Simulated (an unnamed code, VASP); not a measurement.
**Na in VASP and in the unnamed code**

```
Na
1.0
     3.76700    0.00000    0.00000
    -1.88350    3.26232    0.00000
     0.00000    0.00000    6.27708
Na
2
Direct
  0.33333 0.66667 0.25000
  0.66667 0.33333 0.75000
```

Change from the starting cell: zz strain of +2 %, crystal datasets.

Alike in both runs: task electric field gradients; functional PBEsol; k mesh 13 × 13 × 7; occupations fermi-dirac, width 0.05 eV; no spin polarisation.

|  | VASP | unnamed code |
| --- | --- | --- |
| version | VASP 6.6.1 | unnamed code |
| potentials or method | VASP PAW PBE potentials, release 64 (Na_pv), cutoff 400 eV | all-electron PAW with datasets made for the crystal, scalar-relativistic |

VASP gave:

| Property | Result |
| --- | --- |
| pressure (GPa) | -0.6 |
| traceless stress, the component that is largest in VASP (GPa) | -0.05 |
| size of Vzz on the site where it differs most (V/Å²) | 0.4 |

Q: Which values does the unnamed code return?

A: Pressure (GPa): -0.4; traceless stress, the component that is largest in VASP (GPa): -0.05; size of Vzz on the site where it differs most (V/Å²): 0.4.

VASP's potentials were made for PBE, not for PBEsol. The unnamed code ran all-electron here, and VASP with PAW potentials.

Cost of the runs:

- unnamed code: 4.2 s of wall time on 1 thread of an Intel Xeon 6975P-C (Granite Rapids), started by `dft run input.yaml --threads 1 --pin off --max-ram 3072MiB --backend cpu --events-out ev --progress --plain --runs-dir out`.

Each time is that of a single run on a shared host, so it is rough. A run may also have computed things that aren't shown. The unnamed code was a development build. These times show the scale of the cost.
